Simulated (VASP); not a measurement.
# Ru (Fd-3m) in VASP: a series of runs

The runs below take Ru through single point, with PBE.

All numbers are computed with VASP 6.6.1; they aren't measurements. Logs are shortened: lines on timing, memory, paths and dates and some standing lists are left out, and cuts for length are marked.

## Step 1: The cell of the first run

Symmetry: Fd-3m, No. 227, cubic system. The conventional cell has a = 5.454 Å, b = 5.454 Å, c = 5.454 Å, α = 90.00°, β = 90.00°, γ = 90.00°. Within 3.1 Å of Ru (site symmetry -43m) lie 4 Ru at 2.36 Å.

## Step 2: Single point, PBE

File INCAR:

```
  PREC = Accurate
  ENCUT = 520
  EDIFF = 1E-7
  ISMEAR = 0
  SIGMA = 0.05
  LREAL = F
  LASPH = T
  NELM = 100
  ALGO = Normal
  ISIF = 2
  LWAVE = F
  LCHARG = F
  GGA = PE
  NBANDS = 21
```

File KPOINTS:

```
Automatic mesh
0
Gamma
  10 10 10
```

File POSCAR:

```
Ru
1.0
    0.0000000000      2.7269856412      2.7269856412
    2.7269856412      0.0000000000      2.7269856412
    2.7269856412      2.7269856412      0.0000000000
Ru
2
Direct
    0.0000000000      0.0000000000      0.0000000000
    0.2500000000      0.2500000000      0.2500000000
```

Potentials or basis: VASP PAW PBE potentials, release 64 (Ru_pv).

On the command line:

```
$ cat potpaw_PBE.64/Ru_pv/POTCAR > POTCAR
$ mpirun -np 1 vasp_std > vasp.out
```

OUTCAR:

```text
PREC = Accurate
   ENCUT = 520
   EDIFF = 1E-7
   ISMEAR = 0
   LREAL = F
   LASPH = T
   NELM = 100
   ISIF = 2
   GGA = PE

 ion  position               nearest neighbor table
   1  0.000  0.000  0.000-   2 2.36   2 2.36   2 2.36   2 2.36
   2  0.250  0.250  0.250-   1 2.36   1 2.36   1 2.36   1 2.36

  LATTYP: Found a face centered cubic cell.
 ALAT       =     5.4539712824

  Lattice vectors:

 A1 = (   0.0000000000,   2.7269856412,   2.7269856412)
 A2 = (   2.7269856412,   0.0000000000,   2.7269856412)
 A3 = (   2.7269856412,   2.7269856412,   0.0000000000)

Analysis of symmetry for initial positions (statically):
=====================================================================
 Subroutine PRICEL returns:
 Original cell was already a primitive cell.

 Routine SETGRP: Setting up the symmetry group for a
 face centered cubic supercell.

 Subroutine GETGRP returns: Found 48 space group operations
 (whereof 24 operations were pure point group operations)
 out of a pool of 48 trial point group operations.

The static configuration has the point symmetry T_d .
 The point group associated with its full space group is O_h .

Analysis of symmetry for dynamics (positions and initial velocities):
=====================================================================
 Subroutine PRICEL returns:
 Original cell was already a primitive cell.

 Routine SETGRP: Setting up the symmetry group for a
 face centered cubic supercell.

 Subroutine GETGRP returns: Found 48 space group operations
 (whereof 24 operations were pure point group operations)
 out of a pool of 48 trial point group operations.

The dynamic configuration has the point symmetry T_d .
 The point group associated with its full space group is O_h .

 Subroutine INISYM returns: Found 48 space group operations
 (whereof 24 operations are pure point group operations),
 and found     1 'primitive' translations

----------------------------------------------------------------------------------------

                                     Primitive cell

  volume of cell :      40.5582

  direct lattice vectors                    reciprocal lattice vectors
     0.000000000  2.726985641  2.726985641    -0.183352634  0.183352634  0.183352634
     2.726985641  0.000000000  2.726985641     0.183352634 -0.183352634  0.183352634
     2.726985641  2.726985641  0.000000000     0.183352634  0.183352634 -0.183352634

  length of vectors
     3.856540078  3.856540078  3.856540078     0.317576078  0.317576078  0.317576078

  position of ions in fractional coordinates (direct lattice)
     0.000000000  0.000000000  0.000000000
     0.250000000  0.250000000  0.250000000

  ion indices of the primitive-cell ions
   primitive index   ion index
                 1           1
                 2           2

----------------------------------------------------------------------------------------

 KPOINTS: Automatic mesh

Automatic generation of k-mesh.
 Grid dimensions read from file:
 generate k-points for:   10   10   10

 Generating k-lattice:

  Cartesian coordinates                     Fractional coordinates (reciprocal lattice)
    -0.018335263  0.018335263  0.018335263     0.100000000  0.000000000  0.000000000
     0.018335263 -0.018335263  0.018335263     0.000000000  0.100000000  0.000000000
     0.018335263  0.018335263 -0.018335263     0.000000000  0.000000000  0.100000000

  Length of vectors
     0.031757608  0.031757608  0.031757608

  Shift w.r.t. Gamma in fractional coordinates (k-lattice)
     0.000000000  0.000000000  0.000000000

 Subroutine IBZKPT returns following result:
 ===========================================

 Found     47 irreducible k-points:

 Following reciprocal coordinates:
            Coordinates               Weight
  0.000000  0.000000  0.000000      1.000000
  0.100000  0.000000  0.000000      8.000000
  0.200000  0.000000  0.000000      8.000000
  0.300000  0.000000  0.000000      8.000000
  0.400000  0.000000  0.000000      8.000000
  0.500000  0.000000  0.000000      4.000000
[... 16 lines left out ...]
  0.300000  0.300000  0.000000      6.000000
  0.400000  0.300000  0.000000     24.000000
 [... further k-points ...]
   k-points           NKPTS =     47   k-points in BZ     NKDIM =     47   number of bands    NBANDS=     21
   number of dos      NEDOS =    301   number of ions     NIONS =      2
   total plane-waves  NPLWV =  27000
   dimension x,y,z NGX =    30 NGY =   30 NGZ =   30
   dimension x,y,z NGXF=    60 NGYF=   60 NGZF=   60
   ions per type =               2
   NGX,Y,Z   is equivalent  to a cutoff of  12.93, 12.93, 12.93 a.u.
   NGXF,Y,Z  is equivalent  to a cutoff of  25.86, 25.86, 25.86 a.u.
 SYSTEM =  unknown system
   PREC   = accura    normal or accurate (medium, high low for compatibility)
   ISTART =      0    job   : 0-new  1-cont  2-samecut
   ICHARG =      2    charge: 1-file 2-atom 10-const
   ISPIN  =      1    spin polarized calculation?
   LNONCOLLINEAR =      F non collinear calculations
   LSORBIT =      F    spin-orbit coupling
   LASPH  =      T    aspherical Exc in radial PAW
   ENCUT  =  520.0 eV  38.22 Ry    6.18 a.u.   7.17  7.17  7.17*2*pi/ulx,y,z
   NELM   =    100;   NELMIN=  2; NELMDL= -5     # of ELM steps
   EDIFF  = 0.1E-06   stopping-criterion for ELM
   LREAL  =      F    real-space projection
   EDIFFG = 0.1E-05   stopping-criterion for IOM
   NSW    =      0    number of steps for IOM
   IBRION =     -1    ionic relax: 0-MD 1-quasi-New 2-CG
   NFREE  =      0    steps in history (QN), initial steepest desc. (CG)
   ISIF   =      2    stress and relaxation
   ISYM   =      2    0-nonsym 1-usesym 2-fastsym
   POTIM  = 0.5000    time-step for ionic-motion
   TEBEG  =    0.0;   TEEND  =   0.0 temperature during run
   PSTRESS=    0.0 pullay stress
   NELECT =      28.0000    total number of electrons
   NUPDOWN=      -1.0000    fix difference up-down
   EMIN   =  10.00;   EMAX   =-10.00  energy-range for DOS
   EFERMI =   0.00;   METHOD = LEGACY
   ISMEAR =     0;   SIGMA  =   0.05  broadening in eV -4-tet -1-fermi 0-gaus
   EFERMI_NEDOS =   21; number of points for ismear=-14 and -15
   IALGO  =     38    algorithm
   IMIX   =      4    mixing-type and parameters
     AMIX     =   0.40;   BMIX     =  1.00
     AMIX_MAG =   1.60;   BMIX_MAG =  1.00
  volume/ion in A,a.u.               =      20.28       136.85
  Fermi-wavevector in a.u.,A,eV,Ry     =   1.446887  2.734220 28.483557  2.093482
  Thomas-Fermi vector in A             =   2.564905
   LORBIT       =      0    0 simple, 1 ext, 2 COOP (PROOUT), +10 PAW based schemes
   GGA     = PE    functional components
   LHFCALC =     F    Hartree Fock is set to
   AEXX    =    0.0000 exact exchange contribution
   IVDW    =     0    specifies the selected vdW correction
   LEPSILON=     F    determine dielectric tensor
   LRPA    =     F    only Hartree local field effects (RPA)
 non-spin polarized calculation
 Gauss-broadening in eV      SIGMA  =   0.05
  energy-cutoff  :      520.00
  volume of cell :       40.56
 maximum number of plane-waves:      1106
 NGX is ok and might be reduce to    30
   NGX = 15   NGY = 15   NGZ = 15

 number of electron      28.0000004 magnetization

 Free energy of the ion-electron system (eV)
  ---------------------------------------------------
  ext. energy  EPLUGINS =         0.00000000
  ---------------------------------------------------
  free energy    TOTEN  =       -16.09569798 eV

  energy without entropy =      -16.09396055  energy(sigma->0) =      -16.09482927

 E-fermi :   7.0326     XC(G=0): -11.3363

 val. band max:        6.9663440450   @ k =   0.2000   0.2000   0.0000
 cond. band min:       7.0385876729   @ k =   0.4000   0.3000   0.0000
 fundamental gap:      0.0722436280
 Fermi energy:         7.0326379786

 k-point     1 :       0.0000    0.0000    0.0000
  band No.  band energies     occupation
      1     -36.1092      2.00000
      2     -36.1092      2.00000
      3     -36.1092      2.00000
      4     -35.2345      2.00000
      5     -35.2345      2.00000
      6     -35.2345      2.00000
[... 13 lines left out ...]
     20      19.6043      0.00000
     21      20.0756      0.00000

 k-point     2 :       0.1000    0.0000    0.0000
  band No.  band energies     occupation
      1     -36.1192      2.00000
      2     -36.1192      2.00000
      3     -36.1074      2.00000
      4     -35.2372      2.00000
      5     -35.2240      2.00000
      6     -35.2240      2.00000
[... 13 lines left out ...]
     20      18.1388      0.00000
     21      19.4354      0.00000

 k-point     3 :       0.2000    0.0000    0.0000
  band No.  band energies     occupation
      1     -36.1445      2.00000
      2     -36.1445      2.00000
      3     -36.1030      2.00000
      4     -35.2439      2.00000
      5     -35.1973      2.00000
      6     -35.1973      2.00000
[... 13 lines left out ...]
     20      17.9404      0.00000
     21      18.3487      0.00000

 k-point     4 :       0.3000    0.0000    0.0000
  band No.  band energies     occupation
      1     -36.1739      2.00000
      2     -36.1739      2.00000
      3     -36.0980      2.00000
      4     -35.2514      2.00000
      5     -35.1663      2.00000
      6     -35.1663      2.00000
[... 13 lines left out ...]
     20      17.9408      0.00000
     21      17.9445      0.00000

 k-point     5 :       0.4000    0.0000    0.0000
  band No.  band energies     occupation
      1     -36.1964      2.00000
      2     -36.1964      2.00000
      3     -36.0944      2.00000
      4     -35.2571      2.00000
      5     -35.1424      2.00000
      6     -35.1424      2.00000
[... 13 lines left out ...]
     20      17.6806      0.00000
     21      17.6806      0.00000
[... 382 lines left out ...]
     20      17.0624      0.00000
     21      17.9390      0.00000

 k-point    22 :      -0.2000    0.2000    0.0000
  band No.  band energies     occupation
      1     -36.2423      2.00000
      2     -36.1752      2.00000
      3     -36.0255      2.00000
      4     -35.3226      2.00000
      5     -35.1647      2.00000
      6     -35.0991      2.00000
[... 13 lines left out ...]
     20      17.9399      0.00000
     21      17.9420      0.00000

 k-point    23 :       0.3000    0.3000    0.0000
  band No.  band energies     occupation
      1     -36.2423      2.00000
      2     -36.2423      2.00000
      3     -35.9338      2.00000
      4     -35.4222      2.00000
      5     -35.0943      2.00000
      6     -35.0943      2.00000
[... 13 lines left out ...]
     20      15.0762      0.00000
     21      17.7103      0.00000

 k-point    24 :       0.4000    0.3000    0.0000
  band No.  band energies     occupation
      1     -36.2710      2.00000
      2     -36.2634      2.00000
      3     -35.8806      2.00000
      4     -35.4764      2.00000
      5     -35.0718      2.00000
      6     -35.0654      2.00000
[... 13 lines left out ...]
     20      13.9218      0.00000
     21      17.9330      0.00000

 [... further k-points ...]
[... 5 lines left out ...]
  --------------------------------------------------------------------------------------
  -------------------------------------------------------------------------------------
  Total        0.0647646      0.0647646      0.0647646      0.0000000      0.0000000     -0.0000000
  in kB        2.5584071      2.5584071      2.5584071      0.0000000      0.0000000     -0.0000000
  external PRESSURE =       2.5584071 kB  Pullay stress =       0.0000000 kB

 VOLUME and BASIS-vectors are now :
 -----------------------------------------------------------------------------
  energy-cutoff  :      520.00
  volume of cell :       40.56
      direct lattice vectors                 reciprocal lattice vectors
     0.000000000  2.726985641  2.726985641    -0.183352634  0.183352634  0.183352634
     2.726985641  0.000000000  2.726985641     0.183352634 -0.183352634  0.183352634
     2.726985641  2.726985641  0.000000000     0.183352634  0.183352634 -0.183352634

 POSITION                                       TOTAL-FORCE (eV/Angst)
 -----------------------------------------------------------------------------------
      0.00000      0.00000      0.00000         0.000000      0.000000      0.000000
      1.36349      1.36349      1.36349        -0.000000     -0.000000     -0.000000
 -----------------------------------------------------------------------------------
    total drift:                                0.000000     -0.000000      0.000000

  FREE ENERGIE OF THE ION-ELECTRON SYSTEM (eV)
  ---------------------------------------------------
  free  energy   TOTEN  =       -16.0956979814 eV

  energy  without entropy=      -16.0939605506  energy(sigma->0) =      -16.09482927
```

It took 18 s on 1 thread of AMD EPYC 9R45 (Zen 5), shared host; peak memory 0.15 GiB.

Results:

```yaml
Free_energy: -16.0957 eV
Pressure: 0.3 GPa
Band_gap_on_the_k_mesh: zero (band 14 reaches 7.50 eV, above the bottom of band 15 at 6.53 eV)
```

## Step 3: Single point, PBE

File INCAR:

```
SYSTEM = Ru
PREC = Accurate
ENCUT = 520
EDIFF = 1E-7
ISMEAR = 1
SIGMA = 0.2
LREAL = .FALSE.
LASPH = .TRUE.
NELM = 100
ALGO = Normal
ISIF = 2
LWAVE = .FALSE.
LCHARG = .FALSE.
GGA = PE
NBANDS = 21
```

File KPOINTS:

```
regular mesh
0
G
  10 10 10
  0 0 0
```

POSCAR is that of step 2.

Potentials or basis: VASP PAW PBE potentials, release 64 (Ru_pv).

On the command line:

```
$ cat potpaw_PBE.64/Ru_pv/POTCAR > POTCAR
$ mpirun -np 1 vasp_std > vasp.out
```

Wall time 20 s (1 thread of AMD EPYC 9R45 (Zen 5), shared host); peak memory 0.15 GiB.

Results (log left out):

```
Free energy            : -16.0933 eV
Pressure               : 0.2 GPa
Band gap on the k mesh : zero (band 14 reaches 7.50 eV, above the bottom of band 15 at 6.53 eV)
```

Levels at points of the mesh, in eV from the Fermi level:
| k point | band 10 | band 11 | band 12 | band 13 | band 14 | band 15 | band 16 | band 17 | band 18 | band 19 |
| --- | --- | --- | --- | --- | --- | --- | --- | --- | --- | --- |
| (0.00, 0.00, 0.00) | -3.18 | -3.18 | -3.18 | -0.46 | -0.46 | -0.46 | 1.84 | 1.84 | 10.92 | 10.92 |
| (0.50, 0.00, 0.00) | -3.43 | -3.43 | -3.18 | -0.37 | 0.22 | 0.22 | 1.40 | 1.40 | 3.06 | 10.42 |
| (0.50, 0.50, 0.00) | -3.40 | -1.38 | -1.38 | -1.25 | -1.25 | 1.69 | 1.69 | 3.36 | 3.36 | 5.21 |

(Part 1 of 2 ends here.)
